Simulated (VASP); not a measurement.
# SnGe2 (P-3m1) in VASP: a series of runs

The runs below take SnGe2 through single point, with PBEsol.

All numbers are computed with VASP 6.6.1; they aren't measurements. Logs are shortened: lines on timing, memory, paths and dates and some standing lists are left out, and cuts for length are marked.

### 1 The cell of the first run

It takes space group P-3m1 (No. 164, trigonal). The conventional cell has a = 4.242 Å, b = 4.242 Å, c = 10.358 Å, α = 90.00°, β = 90.00°, γ = 120.00°. Within 3.2 Å of Ge (site symmetry 3m) lie 1 Ge at 2.45 Å and 3 Sn at 2.62 Å. Ge (site symmetry 3m) has 3 Ge at 2.56 Å and 1 Sn at 2.66 Å within 3.4 Å. Sn (site symmetry 3m) has 4 Ge at 2.62 to 2.66 Å within 3.5 Å.

### 2 Single point, PBEsol

INCAR

```
SYSTEM = SnGe2
ALGO = Normal
EDIFF = 1E-6
ENCUT = 500
GGA = PS
GGA_COMPAT = .False.
ISIF = 2
ISMEAR = -1
LASPH = .True.
LCHARG = .True.
LELF = .True.
LREAL = .False.
LVHAR = .True.
LWAVE = .False.
NBANDS = 51
NELM = 120
PREC = Accurate
SIGMA = 0.02
```

KPOINTS

```
k-points
0
Gamma
  8 8 1
  0 0 0
```

POSCAR

```
SnGe2
1.0
    4.2416974267      0.0000000000      0.0000000000
   -2.1208487133      3.6734177267      0.0000000000
    0.0000000000      0.0000000000     10.3577214391
Ge Sn
4 2
Direct
    0.0000000000      0.0000000000      0.8818589600
    0.6666666667      0.3333333333      0.5355174596
    0.3333333333      0.6666666667      0.4644825404
    0.0000000000      0.0000000000      0.1181410400
    0.3333333333      0.6666666667      0.2080188601
    0.6666666667      0.3333333333      0.7919811399
```

Potentials or basis: VASP PAW PBE potentials, release 64 (Ge_d, Sn_d).

On the command line:

```sh
> cat potpaw_PBE.64/Ge_d/POTCAR potpaw_PBE.64/Sn_d/POTCAR > POTCAR
> mpirun -np 1 vasp_std > vasp.out
```

OUTCAR:

```text
SYSTEM = SnGe2
   EDIFF = 1E-6
   ENCUT = 500
   GGA = PS
   ISIF = 2
   ISMEAR = -1
   LASPH = .True.
   LREAL = .False.
   NELM = 120
   PREC = Accurate

 ion  position               nearest neighbor table
   1  0.000  0.000  0.882-   4 2.45   6 2.62   6 2.62   6 2.62
   2  0.667  0.333  0.536-   3 2.56   3 2.56   3 2.56   6 2.66
   3  0.333  0.667  0.464-   2 2.56   2 2.56   2 2.56   5 2.66
   4  0.000  0.000  0.118-   1 2.45   5 2.62   5 2.62   5 2.62
   5  0.333  0.667  0.208-   4 2.62   4 2.62   4 2.62   3 2.66
   6  0.667  0.333  0.792-   1 2.62   1 2.62   1 2.62   2 2.66

  LATTYP: Found a hexagonal cell.
 ALAT       =     4.2416974267
 C/A-ratio  =     2.4418812558

  Lattice vectors:

 A1 = (   4.2416974267,   0.0000000000,   0.0000000000)
 A2 = (  -2.1208487133,   3.6734177267,   0.0000000000)
 A3 = (   0.0000000000,   0.0000000000,  10.3577214391)

Analysis of symmetry for initial positions (statically):
=====================================================================
 Subroutine PRICEL returns:
 Original cell was already a primitive cell.

 Routine SETGRP: Setting up the symmetry group for a
 hexagonal supercell.

 Subroutine GETGRP returns: Found 12 space group operations
 (whereof 12 operations were pure point group operations)
 out of a pool of 24 trial point group operations.

The static configuration has the point symmetry D_3d.

Analysis of symmetry for dynamics (positions and initial velocities):
=====================================================================
 Subroutine PRICEL returns:
 Original cell was already a primitive cell.

 Routine SETGRP: Setting up the symmetry group for a
 hexagonal supercell.

 Subroutine GETGRP returns: Found 12 space group operations
 (whereof 12 operations were pure point group operations)
 out of a pool of 24 trial point group operations.

The dynamic configuration has the point symmetry D_3d.

 Subroutine INISYM returns: Found 12 space group operations
 (whereof 12 operations are pure point group operations),
 and found     1 'primitive' translations

----------------------------------------------------------------------------------------

                                     Primitive cell

  volume of cell :     161.3891

  direct lattice vectors                    reciprocal lattice vectors
     4.241697427  0.000000000  0.000000000     0.235754675  0.136113025  0.000000000
    -2.120848713  3.673417727  0.000000000     0.000000000  0.272226051  0.000000000
     0.000000000  0.000000000 10.357721439     0.000000000  0.000000000  0.096546331

  length of vectors
     4.241697427  4.241697427 10.357721439     0.272226051  0.272226051  0.096546331

  position of ions in fractional coordinates (direct lattice)
     0.000000000  0.000000000  0.881858960
     0.666666667  0.333333333  0.535517460
     0.333333333  0.666666667  0.464482540
     0.000000000  0.000000000  0.118141040
     0.333333333  0.666666667  0.208018860
     0.666666667  0.333333333  0.791981140

  ion indices of the primitive-cell ions
   primitive index   ion index
                 1           1
                 2           2
                 3           3
                 4           4
                 5           5
                 6           6

----------------------------------------------------------------------------------------

 KPOINTS: k-points

Automatic generation of k-mesh.
 Grid dimensions read from file:
 generate k-points for:    8    8    1

 Generating k-lattice:

  Cartesian coordinates                     Fractional coordinates (reciprocal lattice)
     0.029469334  0.017014128  0.000000000     0.125000000  0.000000000  0.000000000
     0.000000000  0.034028256  0.000000000     0.000000000  0.125000000  0.000000000
     0.000000000  0.000000000  0.096546331     0.000000000  0.000000000  1.000000000

  Length of vectors
     0.034028256  0.034028256  0.096546331

  Shift w.r.t. Gamma in fractional coordinates (k-lattice)
     0.000000000  0.000000000  0.000000000

 Subroutine IBZKPT returns following result:
 ===========================================

 Found     10 irreducible k-points:

 Following reciprocal coordinates:
            Coordinates               Weight
  0.000000  0.000000  0.000000      1.000000
  0.125000 -0.000000  0.000000      6.000000
  0.250000 -0.000000  0.000000      6.000000
  0.375000  0.000000  0.000000      6.000000
  0.500000 -0.000000  0.000000      3.000000
  0.125000  0.125000  0.000000      6.000000
  0.250000  0.125000  0.000000     12.000000
  0.375000  0.125000  0.000000     12.000000
  0.250000  0.250000  0.000000      6.000000
  0.375000  0.250000  0.000000      6.000000
   k-points           NKPTS =     10   k-points in BZ     NKDIM =     10   number of bands    NBANDS=     51
   number of dos      NEDOS =    301   number of ions     NIONS =      6
   total plane-waves  NPLWV =  81920
   dimension x,y,z NGX =    32 NGY =   32 NGZ =   80
   dimension x,y,z NGXF=    64 NGYF=   64 NGZF=  160
   ions per type =               4   2
   NGX,Y,Z   is equivalent  to a cutoff of  12.54, 12.54, 12.84 a.u.
   NGXF,Y,Z  is equivalent  to a cutoff of  25.08, 25.08, 25.68 a.u.
 SYSTEM =  SnGe2
   PREC   = accura    normal or accurate (medium, high low for compatibility)
   ISTART =      0    job   : 0-new  1-cont  2-samecut
   ICHARG =      2    charge: 1-file 2-atom 10-const
   ISPIN  =      1    spin polarized calculation?
   LNONCOLLINEAR =      F non collinear calculations
   LSORBIT =      F    spin-orbit coupling
   LASPH  =      T    aspherical Exc in radial PAW
   ENCUT  =  500.0 eV  36.75 Ry    6.06 a.u.   7.73  7.73 18.88*2*pi/ulx,y,z
   NELM   =    120;   NELMIN=  2; NELMDL= -5     # of ELM steps
   EDIFF  = 0.1E-05   stopping-criterion for ELM
   LREAL  =      F    real-space projection
   EDIFFG = 0.1E-04   stopping-criterion for IOM
   NSW    =      0    number of steps for IOM
   IBRION =     -1    ionic relax: 0-MD 1-quasi-New 2-CG
   NFREE  =      0    steps in history (QN), initial steepest desc. (CG)
   ISIF   =      2    stress and relaxation
   ISYM   =      2    0-nonsym 1-usesym 2-fastsym
   POTIM  = 0.5000    time-step for ionic-motion
   TEBEG  =    0.0;   TEEND  =   0.0 temperature during run
   PSTRESS=    0.0 pullay stress
   NELECT =      84.0000    total number of electrons
   NUPDOWN=      -1.0000    fix difference up-down
   EMIN   =  10.00;   EMAX   =-10.00  energy-range for DOS
   EFERMI =   0.00;   METHOD = LEGACY
   ISMEAR =    -1;   SIGMA  =   0.02  broadening in eV -4-tet -1-fermi 0-gaus
   EFERMI_NEDOS =   21; number of points for ismear=-14 and -15
   IALGO  =     38    algorithm
   IMIX   =      4    mixing-type and parameters
     AMIX     =   0.40;   BMIX     =  1.00
     AMIX_MAG =   1.60;   BMIX_MAG =  1.00
  volume/ion in A,a.u.               =      26.90       181.52
  Fermi-wavevector in a.u.,A,eV,Ry     =   1.316871  2.488525 23.594527  1.734149
  Thomas-Fermi vector in A             =   2.446952
   LORBIT       =      0    0 simple, 1 ext, 2 COOP (PROOUT), +10 PAW based schemes
   GGA     = PS    functional components
   LHFCALC =     F    Hartree Fock is set to
   AEXX    =    0.0000 exact exchange contribution
   IVDW    =     0    specifies the selected vdW correction
   LEPSILON=     F    determine dielectric tensor
   LRPA    =     F    only Hartree local field effects (RPA)
 non-spin polarized calculation
  energy-cutoff  :      500.00
  volume of cell :      161.39
 maximum number of plane-waves:      4111
 NGX is ok and might be reduce to    32
   NGX = 15   NGY = 15   NGZ = 37

 number of electron      84.0000027 magnetization

 Free energy of the ion-electron system (eV)
  ---------------------------------------------------
  ext. energy  EPLUGINS =         0.00000000
  ---------------------------------------------------
  free energy    TOTEN  =       -27.80259477 eV

  energy without entropy =      -27.80172476  energy(sigma->0) =      -27.80215976

 E-fermi :   5.1627     XC(G=0):  -9.6204

 val. band max:        5.1626898285   @ k =   0.0000   0.0000   0.0000
 cond. band min:       5.3320603637   @ k =   0.0000   0.0000   0.0000
 fundamental gap:      0.1693705352
 Fermi energy:         5.1626956485

 k-point     1 :       0.0000    0.0000    0.0000
  band No.  band energies     occupation
      1     -19.8648      2.00000
      2     -19.8648      2.00000
      3     -19.8185      2.00000
      4     -19.8185      2.00000
      5     -19.7983      2.00000
      6     -19.7555      2.00000
[... 43 lines left out ...]
     50       8.5086      0.00000
     51       8.6010      0.00000

 k-point     2 :       0.1250   -0.0000    0.0000
  band No.  band energies     occupation
      1     -19.8700      2.00000
      2     -19.8682      2.00000
      3     -19.8154      2.00000
      4     -19.8114      2.00000
      5     -19.7990      2.00000
      6     -19.7528      2.00000
[... 43 lines left out ...]
     50       8.6800      0.00000
     51       8.7061      0.00000

 k-point     3 :       0.2500   -0.0000    0.0000
  band No.  band energies     occupation
      1     -19.8786      2.00000
      2     -19.8719      2.00000
      3     -19.8194      2.00000
      4     -19.7986      2.00000
      5     -19.7964      2.00000
      6     -19.7454      2.00000
[... 43 lines left out ...]
     50       9.4068      0.00000
     51       9.6577      0.00000
[... 271 lines left out ...]
 k-point     9 :       0.2500    0.2500    0.0000
  band No.  band energies     occupation
      1     -19.8993      2.00000
      2     -19.8569      2.00000
      3     -19.8352      2.00000
      4     -19.7886      2.00000
      5     -19.7694      2.00000
      6     -19.7599      2.00000
[... 43 lines left out ...]
     50       9.6815      0.00000
     51       9.9353      0.00000

 k-point    10 :       0.3750    0.2500    0.0000
  band No.  band energies     occupation
      1     -19.9035      2.00000
      2     -19.8499      2.00000
      3     -19.8413      2.00000
      4     -19.7802      2.00000
      5     -19.7741      2.00000
      6     -19.7547      2.00000
[... 43 lines left out ...]
     50      10.4363      0.00000
     51      10.4817      0.00000

------------------------ aborting loop because EDIFF is reached ----------------------------------------

  FORCE on cell =-STRESS in cart. coord.  units (eV):
  Direction    XX          YY          ZZ          XY          YZ          ZX
  --------------------------------------------------------------------------------------
  -------------------------------------------------------------------------------------
  Total        0.1527471      0.1527471     -1.2402503      0.0000000      0.0000000      0.0000000
  in kB        1.5163849      1.5163849    -12.3124849      0.0000000      0.0000000      0.0000000
  external PRESSURE =      -3.0932383 kB  Pullay stress =       0.0000000 kB

 VOLUME and BASIS-vectors are now :
 -----------------------------------------------------------------------------
  energy-cutoff  :      500.00
  volume of cell :      161.39
      direct lattice vectors                 reciprocal lattice vectors
     4.241697427  0.000000000  0.000000000     0.235754675  0.136113025  0.000000000
    -2.120848713  3.673417727  0.000000000     0.000000000  0.272226051  0.000000000
     0.000000000  0.000000000 10.357721439     0.000000000  0.000000000  0.096546331

 POSITION                                       TOTAL-FORCE (eV/Angst)
 -----------------------------------------------------------------------------------
      0.00000      0.00000      9.13405         0.000000      0.000000     -0.042254
      2.12085      1.22447      5.54674        -0.000000      0.000000      0.114138
     -0.00000      2.44895      4.81098         0.000000      0.000000     -0.114138
      0.00000      0.00000      1.22367        -0.000000     -0.000000      0.042254
     -0.00000      2.44895      2.15460        -0.000000     -0.000000      0.011573
      2.12085      1.22447      8.20312        -0.000000      0.000000     -0.011573
 -----------------------------------------------------------------------------------
    total drift:                                0.000000      0.000000      0.000000

  FREE ENERGIE OF THE ION-ELECTRON SYSTEM (eV)
  ---------------------------------------------------
  free  energy   TOTEN  =       -27.8025947673 eV

  energy  without entropy=      -27.8017247562  energy(sigma->0) =      -27.80215976
```

Wall time 2 min (1 thread of Intel Xeon 8481C, shared host); peak memory 0.29 GiB.

What came out:

```
Free energy            : -27.8026 eV
Pressure               : -0.3 GPa
Largest force          : 0.114 eV/Å
Band gap on the k mesh : zero (filled and empty bands touch)
```

Forces in eV/Å, atoms in the order of the input:
```
Ge   0.000  0.000 -0.042
Ge   0.000  0.000  0.114
Ge   0.000  0.000 -0.114
Ge   0.000  0.000  0.042
Sn   0.000  0.000  0.012
Sn   0.000  0.000 -0.012
```

Levels at points of the mesh, in eV from the Fermi level:
```
           k point  band 38  band 39  band 40  band 41  band 42  band 43  band 44  band 45  band 46  band 47
(0.00, 0.00, 0.00)    -1.38    -1.15    -1.15    -0.16     0.00     0.00     0.17     0.22     2.16     2.16
(0.50, 0.00, 0.00)    -3.01    -2.93    -2.88    -2.16    -1.68     0.38     0.53     1.00     1.56     3.18
```

Caveat: the k points lie up to 0.61 Å⁻¹ apart; semilocal functionals underestimate gaps, and a narrow one can read as zero; the PAW data sets were made with another functional, which shifts forces and pressure a little; spin-orbit coupling is left out, which moves the levels of the heavy elements.

### 3 Single point, PBEsol

INCAR

```
PREC = Accurate
ENCUT = 500
EDIFF = 1E-6
ISMEAR = 1
SIGMA = 0.5
LREAL = False
LASPH = True
NELM = 120
ALGO = Normal
ISIF = 2
LWAVE = False
LCHARG = False
GGA = PS
NBANDS = 51
GGA_COMPAT = False
```

KPOINTS

```
Automatic mesh
0
Gamma
  6 6 2
```

POSCAR is that of step 2.

Potentials or basis: VASP PAW PBE potentials, release 64 (Ge_d, Sn_d).

On the command line:

```sh
> cat potpaw_PBE.64/Ge_d/POTCAR potpaw_PBE.64/Sn_d/POTCAR > POTCAR
> mpirun -np 1 vasp_std > vasp.out
```

Run time: 2.4 min. Hardware: 1 thread of Intel Xeon 8481C, shared host; peak memory 0.31 GiB.

The run converged. Its results:

| Quantity | Value |
| --- | --- |
| Free energy | -27.8596 eV |
| Pressure | -0.3 GPa |
| Largest force | 0.039 eV/Å |
| Band gap on the k mesh | zero (bands 42 and 43 overlap by 0.29 eV) |

Forces in eV/Å, atoms in the order of the input:
```
Ge   0.000  0.000  0.007
Ge   0.000  0.000 -0.037
Ge   0.000  0.000  0.037
Ge   0.000  0.000 -0.007
Sn   0.000  0.000  0.039
Sn   0.000  0.000 -0.039
```

Stress tensor (GPa, compression positive):
```
-0.41  0.00  0.00
 0.00 -0.41  0.00
 0.00  0.00 -0.20
```

Levels at points of the mesh, in eV from the Fermi level:
| k point | band 39 | band 40 | band 41 | band 42 | band 43 | band 44 | band 45 | band 46 |
| --- | --- | --- | --- | --- | --- | --- | --- | --- |
| (0.00, 0.00, 0.00) | -0.93 | -0.93 | 0.09 | 0.22 | 0.22 | 0.41 | 0.44 | 2.42 |
| (0.50, 0.00, 0.00) | -2.68 | -2.62 | -1.91 | -1.46 | 0.66 | 0.77 | 1.23 | 1.78 |
| (0.00, 0.00, 0.50) | -0.65 | -0.65 | -0.45 | -0.05 | -0.05 | 0.48 | 1.29 | 2.86 |
| (0.50, 0.00, 0.50) | -2.54 | -2.38 | -1.20 | -1.13 | -0.06 | 0.99 | 1.11 | 2.48 |

Caveat: semilocal functionals underestimate gaps, and a narrow one can read as zero; the PAW data sets were made with another functional, which shifts forces and pressure a little; spin-orbit coupling is left out, which moves the levels of the heavy elements.

### 4 Single point, PBEsol

INCAR

```
PREC = Accurate
ENCUT = 500
EDIFF = 1E-6
ISMEAR = -1
SIGMA = 0.02
LREAL = False
LASPH = True
NELM = 120
ALGO = Normal
ISIF = 2
LWAVE = False
LCHARG = True
GGA = PS
LELF = True
LVHAR = True
NBANDS = 51
GGA_COMPAT = False
```

KPOINTS

```
Automatic mesh
0
Gamma
  5 5 5
```

POSCAR is that of step 3.

On the command line:

```sh
> cat potpaw_PBE.64/Ge_d/POTCAR potpaw_PBE.64/Sn_d/POTCAR > POTCAR
> mpirun -np 1 vasp_std > vasp.out
```

Wall time 2.6 min (1 thread of Intel Xeon 8481C, shared host); peak memory 0.33 GiB.

It converged, with:

```
Free energy            : -27.8002 eV
Pressure               : -0.3 GPa
Largest force          : 0.151 eV/Å
Band gap on the k mesh : zero (bands 42 and 43 overlap by 0.25 eV)
```

Forces in eV/Å, atoms in the order of the input:
```
Ge   0.000  0.000  0.014
Ge   0.000  0.000 -0.151
Ge   0.000  0.000  0.151
Ge   0.000  0.000 -0.014
Sn   0.000  0.000  0.046
Sn   0.000  0.000 -0.046
```

Levels at points of the mesh, in eV from the Fermi level:
```tsv
k point	band 40	band 41	band 42	band 43	band 44	band 45
(0.00, 0.00, 0.00)	-0.94	0.09	0.21	0.21	0.41	0.42
```

Caveat: semilocal functionals underestimate gaps, and a narrow one can read as zero; the PAW data sets were made with another functional, which shifts forces and pressure a little; spin-orbit coupling is left out, which moves the levels of the heavy elements.

### 5 Overview

```csv
k mesh,smearing,gap on the mesh (eV),pressure (GPa),largest force (eV/Å)
8 × 8 × 1,fermi-dirac 0.02 eV,none,-0.3,0.11
6 × 6 × 2,methfessel-paxton 0.5 eV,none,-0.3,0.04
5 × 5 × 5,fermi-dirac 0.02 eV,none,-0.3,0.15
```

Alike in all rows: task single point; level PBEsol; potentials or basis VASP PAW PBE potentials, release 64 (Ge_d, Sn_d); no spin polarisation; cell as given; cutoff (eV) 500.

Caveats: some runs use coarse meshes; semilocal functionals underestimate gaps, and a narrow one can read as zero; the PAW data sets were made with another functional, which shifts forces and pressure a little; spin-orbit coupling is left out, which moves the levels of the heavy elements.

Absolute energies hang on the potentials; compare differences alone.

The gap in the log of VASP goes by the Fermi energy; the results here count the filled bands.